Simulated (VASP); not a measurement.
Input of a VASP 6.6.1 run:

Contents of INCAR:

```
SYSTEM = Fe
PREC = Accurate
ENCUT = 600
EDIFF = 1E-7
ISMEAR = -1
SIGMA = 0.1
LREAL = .FALSE.
LASPH = .TRUE.
NELM = 100
ALGO = Normal
ISIF = 3
LWAVE = .FALSE.
LCHARG = .FALSE.
GGA = CA
IBRION = 2
NSW = 80
EDIFFG = -0.01
```

Contents of KPOINTS:

```
Automatic mesh
0
G
  14 14 8
  0 0 0
```

POSCAR

```
Fe
1.0
    2.5537576109      0.0000000000      0.0000000000
   -1.2768788055      2.2116189662      0.0000000000
    0.0000000000      0.0000000000      4.1702861787
Fe
2
Direct
    0.3333333333      0.6666666667      0.2500000000
    0.6666666667      0.3333333333      0.7500000000
```

Potentials or basis: VASP PAW LDA potentials, release 64 (Fe).

Run with:

```console
$ cat potpaw_LDA.64/Fe/POTCAR > POTCAR
$ mpirun -np 1 vasp_std > vasp.out
```

Problem. What does it give for the band gap on the k mesh?

Solution. Zero (bands 8 and 9 overlap by 2.04 eV).

Problem. Predict the relaxed cell.

Solution. a = 2.408 Å, b = 2.408 Å, c = 3.803 Å, α = 90.00°, β = 90.00°, γ = 120.00°.

Problem. Predict the relaxed volume.

Solution. 9.55 Å³/atom.

Problem. Predict the space group after relaxing (to 0.1 Å).

Solution. P6_3/mmc (No. 194).

Final structure:
```cif
data_structure
_symmetry_space_group_name_H-M 'P 1'
_symmetry_Int_Tables_number 1
_cell_length_a 2.4077
_cell_length_b 2.4077
_cell_length_c 3.8034
_cell_angle_alpha 90.000
_cell_angle_beta 90.000
_cell_angle_gamma 120.000
_cell_volume 19.10
loop_
_atom_site_label
_atom_site_type_symbol
_atom_site_fract_x
_atom_site_fract_y
_atom_site_fract_z
_atom_site_occupancy
Fe1 Fe 0.33333 0.66667 0.25000 1
Fe2 Fe 0.66667 0.33333 0.75000 1
```

Caveat: the volume moved by over 15 % at a fixed basis, so the end points are rough; the run has no spin polarisation. Spin polarisation is off, so any magnetic state and its effect on volume and gap are missing.

Timing: the LDA cell relaxation behind this (2 atoms in its input) took 3.7 min of wall time on one MPI rank of Intel Xeon 8259CL. The host was shared with other jobs, which can slow a run.
